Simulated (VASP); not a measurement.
Wanted: the native input for a VASP 6.6.1 run.

| Quantity | Value |
| --- | --- |
| Task | relaxation of cell and atoms |
| Functional | PBEsol |
| Potentials or basis | VASP PAW PBE potentials, release 64 (Zr_sv, N) |
| Cutoff | 600 eV |
| k mesh | 8 × 8 × 10 |
| Occupations | gaussian, width 0.1 eV |
| Spin | no spin polarisation |
| Dipole correction | no |
| Further INCAR settings | ALGO = Normal; EDIFF = 1e-06; IBRION = 2; EDIFFG = -0.005; NSW = 100; ISIF = 3 |

The structure of Zr2N lies in POSCAR:

```
Zr2N
1.0
    5.4130027300      0.0000000000      0.0000000000
    0.0000000000      5.4130027300      0.0000000000
    0.0000000000      0.0000000000      3.3077891900
Zr N
4 2
Direct
    0.2961254600      0.2961254600      0.0000000000
    0.7038745400      0.7038745400      0.0000000000
    0.7961254600      0.2038745400      0.5000000000
    0.2038745400      0.7961254600      0.5000000000
    0.0000000000      0.0000000000      0.0000000000
    0.5000000000      0.5000000000      0.5000000000
```

These files were run (other wordings do the same):

INCAR

```
SYSTEM = Zr2N
PREC = Accurate
ENCUT = 600
EDIFF = 1E-6
ISMEAR = 0
SIGMA = 0.1
LREAL = .False.
LASPH = .True.
NELM = 60
ALGO = Normal
ISIF = 3
LWAVE = .False.
LCHARG = .False.
GGA = PS
IBRION = 2
NSW = 100
EDIFFG = -0.005
```

KPOINTS

```
regular mesh
0
Gamma
  8 8 10
  0 0 0
```

Potentials or basis: VASP PAW PBE potentials, release 64 (Zr_sv, N).

Command:

```bash
$ cat potpaw_PBE.64/Zr_sv/POTCAR potpaw_PBE.64/N/POTCAR > POTCAR
$ mpirun -np 1 vasp_std > vasp.out
```

Results of the run:

The relaxed volume is 15.74 Å³/atom. The relaxed cell is a = 5.371 Å, b = 5.371 Å, c = 3.273 Å, α = 90.00°, β = 90.00°, γ = 90.00°. The space group after relaxing (to 0.1 Å) is P4_2/mnm (No. 136). The energy gained by relaxing is 6.3 meV/atom. The ionic steps are 5, the pressure after relaxing is 0.0 GPa and the band gap on the k mesh is zero (bands 29 and 30 overlap by 2.59 eV).

Caveat: the PAW data sets were made with another functional, which shifts forces and pressure a little.

It took 11 min on 1 thread of Intel(R) Xeon(R) Platinum 8488C (Sapphire Rapids) (shared host), peak memory 0.45 GiB.
